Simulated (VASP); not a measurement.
MgSe, 2 atoms in the cell. It takes space group F-43m (No. 216, cubic). Conventional cell: a = 6.125 Å, b = 6.125 Å, c = 6.125 Å, α = 90.00°, β = 90.00°, γ = 90.00°. Within 3.5 Å of Mg (site symmetry -43m) lie 4 Se at 2.65 Å. Se (site symmetry -43m) has 4 Mg at 2.65 Å within 3.5 Å.  This cell differs from its parent crystal: strain +3.0%.

```yaml
Program: VASP 6.6.1
Task: single point
Functional: PBE
Potentials_or_basis: VASP PAW PBE potentials, release 64 (Mg, Se)
Cutoff: 600 eV
k_mesh: 8 × 8 × 8
Occupations: fermi-dirac, width 0.02 eV
Spin: no spin polarisation
Dipole_correction: no
Further_INCAR_settings: ALGO = Normal; EDIFF = 1e-06; NBANDS = 11
```

Potentials or basis: VASP PAW PBE potentials, release 64 (Mg, Se).

The run is started by

```sh
$ cat potpaw_PBE.64/Mg/POTCAR potpaw_PBE.64/Se/POTCAR > POTCAR
$ mpirun -np 1 vasp_std > vasp.out
```

Hardware: 1 thread of Intel(R) Xeon(R) Platinum 8375C CPU @ 2.90GHz (Ice Lake), with other jobs on the host.

**Question.** Estimate the wall time of this run.

**Answer.** Wall time 16 s on 1 thread of Intel(R) Xeon(R) Platinum 8375C CPU @ 2.90GHz (Ice Lake), on a shared host, peak memory 0.2 GiB. Counts: scf iterations 13, k points 29.
